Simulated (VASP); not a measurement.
Write the native input for VASP 6.6.1 that does the following.

```
Task                   : single point
Functional             : PBE
Potentials or basis    : VASP PAW PBE potentials, release 64 (Ga_d, As)
Cutoff                 : 520 eV
k mesh                 : 8 × 5 × 1
Occupations            : fermi-dirac, width 0.02 eV
Spin                   : no spin polarisation
Dipole correction      : yes
Further INCAR settings : ALGO = Normal; EDIFF = 1e-06; NBANDS = 36
```

The structure of GaAs (GaAs (110), 3 layers) lies in POSCAR:

```
GaAs
1.0
    4.0620561020      0.0000000000      0.0000000000
    0.0000000000      5.7446148306      0.0000000000
    0.0000000000      0.0000000000     20.0621000000
Ga As
3 3
Direct
    0.2500000000      0.0878577836      0.4175662779
    0.7500000000      0.6719764895      0.5000005006
    0.2500000000      0.0878612737      0.5824335961
    0.7500000000      0.8703475729      0.3869845305
    0.2500000000      0.4116062581      0.4999994754
    0.7500000000      0.8703506222      0.6130156196
```

The input as run:

INCAR

```
ALGO = Normal
DIPOL = 0.5 0.5 0.500
EDIFF = 1E-6
ENCUT = 520
GGA = PE
IDIPOL = 3
ISIF = 2
ISMEAR = -1
LASPH = True
LCHARG = False
LDIPOL = True
LREAL = False
LWAVE = False
NBANDS = 36
NELM = 100
PREC = Accurate
SIGMA = 0.02
```

KPOINTS

```
k-points
0
Gamma
  8 5 1
```

Potentials or basis: VASP PAW PBE potentials, release 64 (Ga_d, As).

Launch:

```console
$ cat potpaw_PBE.64/Ga_d/POTCAR potpaw_PBE.64/As/POTCAR > POTCAR
$ mpirun -np 1 vasp_std > vasp.out
```

It gave:

| Quantity | Value |
| --- | --- |
| Largest force | 0.030 eV/Å |
| Band gap on the k mesh | 0.34 eV, indirect (least direct gap 0.96 eV) |

It took 9.6 min on 1 thread of AMD EPYC 7R13, with other jobs on the host, peak memory 0.55 GiB.
